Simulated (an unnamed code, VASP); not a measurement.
One calculation of HgS, two programs

```
CELL_PARAMETERS angstrom
4.16228 0.00000 0.00000
-2.08114 3.60464 0.00000
0.00000 0.00000 9.50484
ATOMIC_POSITIONS crystal
Hg 0.71362 0.00000 0.66667
Hg 0.00000 0.71362 0.33333
Hg 0.28638 0.28638 0.00000
S 0.49860 0.00000 0.16667
S 0.00000 0.49860 0.83333
S 0.50140 0.50140 0.50000
```

Alike in both runs: functional PBE; dispersion D3(BJ); k mesh 9 × 9 × 4; occupations gaussian, width 0.02 eV; no spin polarisation.

The unnamed code relaxed the structure, and its values are those at the end. VASP's run is a single point on that final structure, the one shown.

|  | VASP | unnamed code |
| --- | --- | --- |
| version | VASP 6.6.1 | unnamed code |
| potentials or method | VASP PAW PBE potentials, release 64 (Hg, S), cutoff 500 eV | scalar-relativistic, plane waves, PAW |
| valence electrons in the cell | 54 | 78 |

The unnamed code gave:

| Property | Result |
| --- | --- |
| gap on the k mesh at the Fermi level (eV) | 1.26 |
| least direct gap on the mesh (eV) | 1.29 |
| pressure (GPa) | 0.0 |
| rms of the force components (eV/Å) | 0.000 |

Task: Which values does VASP return?

Result: gap on the k mesh at the Fermi level (eV): 1.28; least direct gap on the mesh (eV): 1.31; pressure (GPa): 0.4; rms of the force components (eV/Å): 0.029.

VASP's potentials hold 54 valence electrons a cell and the unnamed code's 78, so a difference there can come from the potentials and not from the codes.

Neither program's run includes spin-orbit coupling.

How long it took:

|  | unnamed code | VASP |
| --- | --- | --- |
| wall time | 62 s | not given |
| run on | 4 threads | 1 core |
| processor | Intel Xeon Platinum 8259CL (Skylake/Cascade Lake) | AMD EPYC 9R45 (Zen 5) |
| launch command | `dft run input.yaml --threads 4 --pin off --max-ram 10240MiB --backend cpu --events-out ev --progress --plain --runs-dir out` | `mpirun -np 1 vasp_std > vasp.out` |

Each time is that of a single run on a shared host, so it is rough. The unnamed code's time covers its whole relaxation, of 7 steps. The unnamed code was a development build. These times show the scale of the cost.
